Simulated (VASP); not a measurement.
A run of VASP 6.6.1 is set up as follows.

The input INCAR:

```
SYSTEM = Al
PREC = Accurate
ENCUT = 400
EDIFF = 1E-6
ISMEAR = 1
SIGMA = 0.1
LREAL = .False.
LASPH = .True.
NELM = 120
ALGO = Normal
ISIF = 2
LWAVE = .False.
LCHARG = .True.
LDIPOL = .True.
IDIPOL = 3
DIPOL = 0.5 0.5 0.643
GGA = PE
LELF = .True.
LVHAR = .True.
LVACPOTAV = .True.
NBANDS = 14
GGA_COMPAT = .False.
NELMDL = -8
```

File KPOINTS:

```
regular mesh
0
Gamma
  15 15 1
  0 0 0
```

The input POSCAR:

```
Al
1.0
    3.0028735925      0.0000000291      0.0000000000
   -1.5014368215      2.6005648009      0.0000000000
    0.0000000000      0.0000000000     27.5270683926
Al
4
Direct
    1.0000000000      0.0000000000      0.5239663627
    0.6666666667      0.3333333333      0.6034203771
    0.3333333333      0.6666666667      0.6821055756
    1.0000000000      0.0000000000      0.7627149745
```

Potentials or basis: VASP PAW PBE potentials, release 64 (Al).

Run with:

```sh
$ cat potpaw_PBE.64/Al/POTCAR > POTCAR
$ mpirun -np 1 vasp_std > vasp.out
```

Predict the largest force.

0.201 eV/Å.

Predict the band gap on the k mesh.

zero (bands 6 and 7 overlap by 2.31 eV).

Forces on the atoms (eV/Å):
```
Al   0.000  0.000 -0.201
Al   0.000  0.000  0.003
Al   0.000  0.000  0.104
Al   0.000  0.000  0.094
```

Timing: the PBE single point behind this (4 atoms in its input) took 3.5 min of wall time on one MPI rank of Intel Xeon (Emerald Rapids). The host was shared, so the time is rough.
